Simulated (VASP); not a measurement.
# AlAs (F-43m) in VASP: notebook

The runs below take AlAs through single point, with HF, r2SCAN, RPBE+D4.

Everything below comes from runs of VASP 6.6.1. Logs are shortened: lines on timing, memory, paths and dates and some standing lists are left out, and cuts for length are marked.

## (1) The cell of the first run

Symmetry: F-43m, No. 216, cubic system. The conventional cell has a = 5.661 Å, b = 5.661 Å, c = 5.661 Å, α = 90.00°, β = 90.00°, γ = 90.00°. Within 3.2 Å of As (site symmetry -43m) lie 4 Al at 2.45 Å. Within 3.2 Å of Al (site symmetry -43m) lie 4 As at 2.45 Å.

## (2) Single point, HF

POSCAR reads:

```
AlAs
1.0
    0.0000000000      2.8304000000      2.8304000000
    2.8304000000      0.0000000000      2.8304000000
    2.8304000000      2.8304000000      0.0000000000
As Al
1 1
Direct
    0.7500000000      0.7500000000      0.7500000000
    0.0000000000      0.0000000000      0.0000000000
```

INCAR.step1 reads:

```
PREC = Accurate
ENCUT = 400
EDIFF = 1E-5
ISMEAR = -1
SIGMA = 0.05
LREAL = False
LASPH = True
NELM = 120
ALGO = Normal
ISIF = 2
LWAVE = True
NBANDS = 11
GGA = PE
GGA_COMPAT = False
```

INCAR.step2 reads:

```
PREC = Accurate
ENCUT = 400
EDIFF = 1E-6
ISMEAR = -1
SIGMA = 0.05
LREAL = False
LASPH = True
NELM = 120
ALGO = Normal
ISIF = 2
LWAVE = False
LCHARG = True
GGA = PE
LHFCALC = True
AEXX = 1.0
ALDAC = 0.0
AGGAC = 0.0
PRECFOCK = Normal
LELF = True
LVHAR = True
NBANDS = 11
ISTART = 1
GGA_COMPAT = False
```

KPOINTS reads:

```
Automatic mesh
0
Gamma
  4 4 4
```

Potentials or basis: VASP PAW PBE potentials, release 64 (As, Al).

The run is started by

```bash
> cat potpaw_PBE.64/As/POTCAR potpaw_PBE.64/Al/POTCAR > POTCAR
> cp INCAR.step1 INCAR
> mpirun -np 1 vasp_std > vasp.out
> cp INCAR.step2 INCAR
> mpirun -np 1 vasp_std > vasp.out
```

OUTCAR:

```text
PREC = Accurate
   ENCUT = 400
   EDIFF = 1E-6
   ISMEAR = -1
   LREAL = False
   LASPH = True
   NELM = 120
   ISIF = 2
   GGA = PE
   LHFCALC = True
   AEXX = 1.0
   PRECFOCK = Normal
   ISTART = 1

 ion  position               nearest neighbor table
   1  0.750  0.750  0.750-   2 2.45   2 2.45   2 2.45   2 2.45
   2  0.000  0.000  0.000-   1 2.45   1 2.45   1 2.45   1 2.45

  LATTYP: Found a face centered cubic cell.
 ALAT       =     5.6608000000

  Lattice vectors:

 A1 = (   0.0000000000,   2.8304000000,   2.8304000000)
 A2 = (   2.8304000000,   0.0000000000,   2.8304000000)
 A3 = (   2.8304000000,   2.8304000000,   0.0000000000)

Analysis of symmetry for initial positions (statically):
=====================================================================
 Subroutine PRICEL returns:
 Original cell was already a primitive cell.

 Routine SETGRP: Setting up the symmetry group for a
 face centered cubic supercell.

 Subroutine GETGRP returns: Found 24 space group operations
 (whereof 24 operations were pure point group operations)
 out of a pool of 48 trial point group operations.

The static configuration has the point symmetry T_d .

Analysis of symmetry for dynamics (positions and initial velocities):
=====================================================================
 Subroutine PRICEL returns:
 Original cell was already a primitive cell.

 Routine SETGRP: Setting up the symmetry group for a
 face centered cubic supercell.

 Subroutine GETGRP returns: Found 24 space group operations
 (whereof 24 operations were pure point group operations)
 out of a pool of 48 trial point group operations.

The dynamic configuration has the point symmetry T_d .

 Subroutine INISYM returns: Found 24 space group operations
 (whereof 24 operations are pure point group operations),
 and found     1 'primitive' translations

----------------------------------------------------------------------------------------

                                     Primitive cell

  volume of cell :      45.3496

  direct lattice vectors                    reciprocal lattice vectors
     0.000000000  2.830400000  2.830400000    -0.176653477  0.176653477  0.176653477
     2.830400000  0.000000000  2.830400000     0.176653477 -0.176653477  0.176653477
     2.830400000  2.830400000  0.000000000     0.176653477  0.176653477 -0.176653477

  length of vectors
     4.002790067  4.002790067  4.002790067     0.305972797  0.305972797  0.305972797

  position of ions in fractional coordinates (direct lattice)
     0.750000000  0.750000000  0.750000000
     0.000000000  0.000000000  0.000000000

  ion indices of the primitive-cell ions
   primitive index   ion index
                 1           1
                 2           2

----------------------------------------------------------------------------------------

 KPOINTS: Automatic mesh

Automatic generation of k-mesh.
 Grid dimensions read from file:
 generate k-points for:    4    4    4

 Generating k-lattice:

  Cartesian coordinates                     Fractional coordinates (reciprocal lattice)
    -0.044163369  0.044163369  0.044163369     0.250000000  0.000000000  0.000000000
     0.044163369 -0.044163369  0.044163369     0.000000000  0.250000000  0.000000000
     0.044163369  0.044163369 -0.044163369     0.000000000  0.000000000  0.250000000

  Length of vectors
     0.076493199  0.076493199  0.076493199

  Shift w.r.t. Gamma in fractional coordinates (k-lattice)
     0.000000000  0.000000000  0.000000000

 Subroutine IBZKPT returns following result:
 ===========================================

 Found      8 irreducible k-points:

 Following reciprocal coordinates:
            Coordinates               Weight
  0.000000  0.000000  0.000000      1.000000
  0.250000  0.000000  0.000000      8.000000
  0.500000  0.000000  0.000000      4.000000
  0.250000  0.250000  0.000000      6.000000
  0.500000  0.250000  0.000000     24.000000
 -0.250000  0.250000  0.000000     12.000000
  0.500000  0.500000  0.000000      3.000000
 -0.250000  0.500000  0.250000      6.000000
   k-points           NKPTS =      8   k-points in BZ     NKDIM =     64   number of bands    NBANDS=     11
   number of dos      NEDOS =    301   number of ions     NIONS =      2
   total plane-waves  NPLWV =  21952
   dimension x,y,z NGX =    28 NGY =   28 NGZ =   28
   dimension x,y,z NGXF=    56 NGYF=   56 NGZF=   56
   ions per type =               1   1
   NGX,Y,Z   is equivalent  to a cutoff of  11.63, 11.63, 11.63 a.u.
   NGXF,Y,Z  is equivalent  to a cutoff of  23.26, 23.26, 23.26 a.u.
 SYSTEM =  unknown system
   PREC   = accura    normal or accurate (medium, high low for compatibility)
   ISTART =      1    job   : 0-new  1-cont  2-samecut
   ICHARG =      0    charge: 1-file 2-atom 10-const
   ISPIN  =      1    spin polarized calculation?
   LNONCOLLINEAR =      F non collinear calculations
   LSORBIT =      F    spin-orbit coupling
[... 56 lines left out ...]

  energy without entropy =      -18.56907385  energy(sigma->0) =      -18.56907385

 E-fermi :   2.7621     XC(G=0):   0.0000

 val. band max:        1.6643921045   @ k =   0.0000   0.0000   0.0000
 cond. band min:       9.0293951332   @ k =   0.5000   0.0000   0.0000
 fundamental gap:      7.3650030286
 Fermi energy:         2.7621139230

 k-point     1 :       0.0000    0.0000    0.0000
  band No.  band energies     occupation
      1     -15.2470      2.00000
      2       1.6644      2.00000
      3       1.6644      2.00000
      4       1.6644      2.00000
      5       9.0325      0.00000
      6      13.0034      0.00000
      7      13.0034      0.00000
      8      13.0034      0.00000
      9      15.1596      0.00000
     10      18.4563      0.00000
     11      18.4563      0.00000

 k-point     2 :       0.2500    0.0000    0.0000
  band No.  band energies     occupation
      1     -14.3801      2.00000
      2      -2.9882      2.00000
      3       1.0834      2.00000
      4       1.0834      2.00000
      5       9.7088      0.00000
      6      13.7499      0.00000
      7      13.7499      0.00000
      8      14.6640      0.00000
      9      17.2879      0.00000
     10      17.5359      0.00000
     11      17.5359      0.00000

 k-point     3 :       0.5000    0.0000    0.0000
  band No.  band energies     occupation
      1     -13.0609      2.00000
      2      -6.4010      2.00000
      3       0.6043      2.00000
      4       0.6043      2.00000
      5       9.0294      0.00000
      6      13.3566      0.00000
      7      13.3566      0.00000
      8      16.5065      0.00000
      9      17.6041      0.00000
     10      21.7666      0.00000
     11      21.7833      0.00000

 k-point     4 :       0.2500    0.2500    0.0000
  band No.  band energies     occupation
      1     -14.0728      2.00000
      2      -2.8993      2.00000
      3      -0.0016      2.00000
      4      -0.0016      2.00000
      5       9.9354      0.00000
      6      11.6975      0.00000
      7      15.6364      0.00000
      8      16.1589      0.00000
      9      16.1589      0.00000
     10      18.7464      0.00000
     11      19.7957      0.00000

 k-point     5 :       0.5000    0.2500    0.0000
  band No.  band energies     occupation
      1     -12.6776      2.00000
      2      -5.8566      2.00000
      3      -1.7927      2.00000
      4      -0.3943      2.00000
      5      10.1021      0.00000
      6      12.9836      0.00000
      7      15.0949      0.00000
      8      16.1691      0.00000
      9      18.6394      0.00000
     10      20.3403      0.00000
     11      21.5642      0.00000

 k-point     6 :      -0.2500    0.2500    0.0000
  band No.  band energies     occupation
      1     -13.1919      2.00000
      2      -5.0021      2.00000
      3      -1.9785      2.00000
      4       0.5586      2.00000
      5      10.9025      0.00000
      6      14.0435      0.00000
      7      14.6437      0.00000
      8      15.0824      0.00000
      9      16.6590      0.00000
     10      18.9398      0.00000
     11      20.4520      0.00000

 k-point     7 :       0.5000    0.5000    0.0000
  band No.  band energies     occupation
      1     -12.1110      2.00000
      2      -6.6225      2.00000
      3      -1.1703      2.00000
      4      -1.1703      2.00000
      5       9.1563      0.00000
      6       9.3457      0.00000
      7      17.6457      0.00000
      8      20.7746      0.00000
      9      20.7748      0.00000
     10      22.6103      0.00000
     11      22.7196      0.00000

 k-point     8 :      -0.2500    0.5000    0.2500
  band No.  band energies     occupation
      1     -12.0702      2.00000
      2      -6.2454      2.00000
      3      -2.3864      2.00000
      4      -1.7703      2.00000
      5      12.5308      0.00000
      6      12.7218      0.00000
      7      14.6328      0.00000
      8      14.9886      0.00000
      9      19.2127      0.00000
     10      21.0180      0.00000
     11      22.5820      0.00000

------------------------ aborting loop because EDIFF is reached ----------------------------------------

  FORCE on cell =-STRESS in cart. coord.  units (eV):
  Direction    XX          YY          ZZ          XY          YZ          ZX
  --------------------------------------------------------------------------------------
  -------------------------------------------------------------------------------------
  Total        0.8589673      0.8589673      0.8589673      0.0000000      0.0000000      0.0000000
  in kB       30.3468593     30.3468593     30.3468593      0.0000000      0.0000000      0.0000000
  external PRESSURE =      30.3468593 kB  Pullay stress =       0.0000000 kB

 VOLUME and BASIS-vectors are now :
 -----------------------------------------------------------------------------
  energy-cutoff  :      400.00
  volume of cell :       45.35
      direct lattice vectors                 reciprocal lattice vectors
     0.000000000  2.830400000  2.830400000    -0.176653477  0.176653477  0.176653477
     2.830400000  0.000000000  2.830400000     0.176653477 -0.176653477  0.176653477
     2.830400000  2.830400000  0.000000000     0.176653477  0.176653477 -0.176653477

 POSITION                                       TOTAL-FORCE (eV/Angst)
 -----------------------------------------------------------------------------------
      4.24560      4.24560      4.24560         0.000000      0.000000      0.000000
      0.00000      0.00000      0.00000        -0.000000     -0.000000     -0.000000
 -----------------------------------------------------------------------------------
    total drift:                               -0.000001     -0.000002     -0.000000

  FREE ENERGIE OF THE ION-ELECTRON SYSTEM (eV)
  ---------------------------------------------------
  free  energy   TOTEN  =       -18.5690738457 eV

  energy  without entropy=      -18.5690738457  energy(sigma->0) =      -18.56907385
```

Run time: 1.7 min. Hardware: 1 thread of Intel Xeon Platinum 8375C at 2.90GHz (Ice Lake), shared host; peak memory 0.16 GiB.

Results:

| Property | Result |
| --- | --- |
| Free energy | -18.5691 eV |
| Pressure | 3.0 GPa |
| Band gap on the k mesh | 7.37 eV, indirect (the least direct gap lies 3.1 meV higher) |

Caveat: the k points lie up to 0.48 Å⁻¹ apart; the PAW data sets were made with another functional, which shifts forces and pressure a little. A k mesh can miss the band edges.

## (3) Single point, r2SCAN (volume scaled by 0.98)

POSCAR reads:

```
AlAs
1.0
    0.0000000000      2.8114034545      2.8114034545
    2.8114034545      0.0000000000      2.8114034545
    2.8114034545      2.8114034545      0.0000000000
As Al
1 1
Direct
    0.7500000000      0.7500000000      0.7500000000
    0.0000000000      0.0000000000      0.0000000000
```

INCAR.step1 reads:

```
PREC = Accurate ; ENCUT = 550
ISMEAR = -1 ; SIGMA = 0.05
LREAL = False ; LASPH = True
NELM = 120 ; NBANDS = 11
GGA = PE ; ALGO = Normal
EDIFF = 1E-5 ; LWAVE = True
LCHARG = False ; GGA_COMPAT = False
```

INCAR.step2 reads:

```
PREC = Accurate ; ENCUT = 550
EDIFF = 1E-6 ; ISMEAR = -1
SIGMA = 0.05 ; LREAL = False
LASPH = True ; NELM = 120
ALGO = Normal ; ISIF = 2
LWAVE = False ; LCHARG = False
METAGGA = R2SCAN ; LMIXTAU = True
NBANDS = 11 ; ISTART = 1
GGA_COMPAT = False
```

KPOINTS reads:

```
regular mesh
0
Gamma
  8 8 8
```

Potentials or basis: VASP PAW PBE potentials, release 64 (As, Al).

The run is started by

```bash
> cat potpaw_PBE.64/As/POTCAR potpaw_PBE.64/Al/POTCAR > POTCAR
> cp INCAR.step1 INCAR
> mpirun -np 1 vasp_std > vasp.out
> cp INCAR.step2 INCAR
> mpirun -np 1 vasp_std > vasp.out
```

Run time: 47 s. Hardware: 1 thread of Intel Xeon Platinum 8488C (Sapphire Rapids), shared host; peak memory 0.17 GiB.

The run converged. Its results:

```
Free energy            : -22.6863 eV
Pressure               : 2.3 GPa
Band gap on the k mesh : 1.76 eV, indirect (least direct gap 2.88 eV)
```

Levels at points of the mesh, in eV from the valence-band top:
```
           k point  band 1  band 2  band 3  band 4  band 5  band 6  band 7  band 8
(0.00, 0.00, 0.00)  -12.44    0.00    0.00    0.00    2.88    4.75    4.75    4.75
(0.50, 0.00, 0.00)  -10.90   -5.79   -0.87   -0.87    2.74    5.12    5.12    8.45
(0.50, 0.50, 0.00)  -10.30   -5.61   -2.29   -2.29    1.76    2.69   11.35   11.35
```

Caveat: the PAW data sets were made with another functional, which shifts forces and pressure a little.

## (4) Single point, r2SCAN (volume scaled by 1.02)

POSCAR reads:

```
AlAs
1.0
    0.0000000000      2.8491449171      2.8491449171
    2.8491449171      0.0000000000      2.8491449171
    2.8491449171      2.8491449171      0.0000000000
As Al
1 1
Direct
    0.7500000000      0.7500000000      0.7500000000
    0.0000000000      0.0000000000      0.0000000000
```

INCAR.step1 reads:

```
ALGO     = Normal         # electronic algorithm
EDIFF    = 1E-5           # SCF threshold, eV
ENCUT    = 550            # plane-wave cutoff, eV
GGA      = PE             # functional
GGA_COMPAT= False        
ISMEAR   = -1             # smearing method
LASPH    = True           # aspherical terms in the spheres
LCHARG   = False          # write CHGCAR
LREAL    = False          # projectors in reciprocal space
LWAVE    = True           # write WAVECAR
NBANDS   = 11             # bands
NELM     = 120            # most SCF steps
PREC     = Accurate       # precision mode
SIGMA    = 0.05           # smearing width, eV
```

INCAR.step2 reads:

```
ALGO     = Normal         # electronic algorithm
EDIFF    = 1E-6           # SCF threshold, eV
ENCUT    = 550            # plane-wave cutoff, eV
GGA_COMPAT= False        
ISIF     = 2              # what is computed and relaxed
ISMEAR   = -1             # smearing method
ISTART   = 1            
LASPH    = True           # aspherical terms in the spheres
LCHARG   = False          # write CHGCAR
LMIXTAU  = True         
LREAL    = False          # projectors in reciprocal space
LWAVE    = False          # write WAVECAR
METAGGA  = R2SCAN         # meta-GGA
NBANDS   = 11             # bands
NELM     = 120            # most SCF steps
PREC     = Accurate       # precision mode
SIGMA    = 0.05           # smearing width, eV
```

KPOINTS reads:

```
k-points
0
Gamma
  8 8 8
```

The run is started by

```bash
> cat potpaw_PBE.64/As/POTCAR potpaw_PBE.64/Al/POTCAR > POTCAR
> cp INCAR.step1 INCAR
> mpirun -np 1 vasp_std > vasp.out
> cp INCAR.step2 INCAR
> mpirun -np 1 vasp_std > vasp.out
```

It took 38 s on 1 thread of Intel Xeon Platinum 8488C (Sapphire Rapids), shared host; peak memory 0.18 GiB.

The run converged. Its results:

```
Free energy            : -22.6940 eV
Pressure               : -0.8 GPa
Band gap on the k mesh : 1.82 eV, indirect (least direct gap 2.54 eV)
```

Levels at points of the mesh, in eV from the valence-band top:
| k point | band 1 | band 2 | band 3 | band 4 | band 5 | band 6 | band 7 | band 8 | band 9 |
| --- | --- | --- | --- | --- | --- | --- | --- | --- | --- |
| (0.00, 0.00, 0.00) | -12.21 | 0.00 | 0.00 | 0.00 | 2.54 | 4.67 | 4.67 | 4.67 | 9.48 |
| (0.50, 0.00, 0.00) | -10.77 | -5.61 | -0.84 | -0.84 | 2.57 | 5.09 | 5.09 | 8.35 | 11.90 |
| (0.50, 0.50, 0.00) | -10.21 | -5.47 | -2.20 | -2.20 | 1.82 | 2.68 | 11.02 | 11.02 | 12.48 |

Caveat: the PAW data sets were made with another functional, which shifts forces and pressure a little.

## (5) Single point, RPBE+D4

INCAR reads:

```
PREC = Accurate
ENCUT = 500
EDIFF = 1E-6
ISMEAR = -1
SIGMA = 0.05
LREAL = F
LASPH = T
NELM = 120
ALGO = Normal
ISIF = 2
LWAVE = F
LCHARG = T
GGA = RP
IVDW = 13
LELF = T
LVHAR = T
NBANDS = 11
GGA_COMPAT = F
```

KPOINTS reads:

```
Automatic mesh
0
Gamma
  8 8 8
```

POSCAR reads:

```
AlAs
1.0
    0.0000000000      2.8304000000      2.8304000000
    2.8304000000      0.0000000000      2.8304000000
    2.8304000000      2.8304000000      0.0000000000
As Al
1 1
Direct
    0.7500000000      0.7500000000      0.7500000000
    0.0000000000      0.0000000000      0.0000000000
```

The run is started by

```bash
> cat potpaw_PBE.64/As/POTCAR potpaw_PBE.64/Al/POTCAR > POTCAR
> mpirun -np 1 vasp_std > vasp.out
```

Wall time 40 s (1 thread of AMD EPYC 7R13, shared host); peak memory 0.14 GiB.

The run converged. Its results:

```
Free energy                : -10.0436 eV
Pressure                   : -1.0 GPa
Band gap on the k mesh     : 1.51 eV, indirect (least direct gap 2.19 eV)
Dispersion energy per atom : -0.629 eV
```

Levels at points of the mesh, in eV from the valence-band top:
| k point | band 1 | band 2 | band 3 | band 4 | band 5 | band 6 | band 7 | band 8 |
| --- | --- | --- | --- | --- | --- | --- | --- | --- |
| (0.00, 0.00, 0.00) | -11.83 | 0.00 | 0.00 | 0.00 | 2.19 | 4.32 | 4.32 | 4.32 |
| (0.50, 0.00, 0.00) | -10.41 | -5.54 | -0.82 | -0.82 | 2.24 | 4.71 | 4.71 | 7.88 |
| (0.50, 0.50, 0.00) | -9.86 | -5.40 | -2.17 | -2.17 | 1.51 | 2.37 | 10.40 | 10.40 |

Caveat: the PAW data sets were made with another functional, which shifts forces and pressure a little. As with any semilocal functional, this RPBE gap is likely too small.

## (6) Overview

| level | cell | k mesh | cutoff (eV) | grid for exact exchange (PRECFOCK) | gap on the mesh (eV) | pressure (GPa) |
| --- | --- | --- | --- | --- | --- | --- |
| HF | a = 4.003 Å, angles 60.0°, 2 atoms | 4 × 4 × 4 | 400 | Normal | 7.37 | 3.0 |
| r2SCAN | a = 3.976 Å, angles 60.0°, 2 atoms | 8 × 8 × 8 | 550 | - | 1.76 | 2.3 |
| r2SCAN | a = 4.029 Å, angles 60.0°, 2 atoms | 8 × 8 × 8 | 550 | - | 1.82 | -0.8 |
| RPBE+D4 | a = 4.003 Å, angles 60.0°, 2 atoms | 8 × 8 × 8 | 500 | - | 1.51 | -1.0 |

Alike in all rows: task single point; potentials or basis VASP PAW PBE potentials, release 64 (As, Al); no spin polarisation; smearing fermi-dirac 0.05 eV.

Caveats: some runs use coarse meshes; the PAW data sets were made with another functional, which shifts forces and pressure a little.

Total energies depend on the potentials used, so only differences within one code and one set of settings carry meaning.
